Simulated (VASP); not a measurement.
Crystal: ZnS.

```xyz
4
Lattice="3.8110 0.0000 0.0000 -1.9055 3.3004 0.0000 0.0000 0.0000 6.2340" Properties=species:S:1:pos:R:3 pbc="T T T"
Zn    1.9055    1.1001    3.1170
Zn    0.0000    2.2003    0.0000
S     1.9055    1.1001    5.5171
S     0.0000    2.2003    2.4001
```

Base run:

```yaml
Program: VASP 6.6.1
Functional: PBE0
Potentials_or_basis: VASP PAW PBE potentials, release 64 (Zn, S)
Cutoff: 520 eV
k_mesh: 6 × 6 × 4
Occupations: fermi-dirac, width 0.05 eV
Spin: no spin polarisation
```

Its results: band gap on the k mesh 4.13 eV; pressure 1.4 GPa; largest force 0.328 eV/Å.

Question: The run is repeated on the same cell with these changes: functional from PBE0 to r2SCAN; cutoff from 520 eV to 550 eV. What comes out?

Answer: Band gap on the k mesh 2.83 eV; pressure 0.2 GPa; largest force 0.315 eV/Å.

Caveats: the PAW data sets were made with another functional, which shifts forces and pressure a little.

Wall times with 4 atoms in the input: r2SCAN single point, 4.6 min on one MPI rank of AMD EPYC 7R43 (Zen 3); PBE0 single point, 43 min on 4 MPI ranks of Intel Xeon Platinum 8559C (Emerald Rapids). This isn't a like-for-like benchmark. The hosts were shared, so the times are rough.
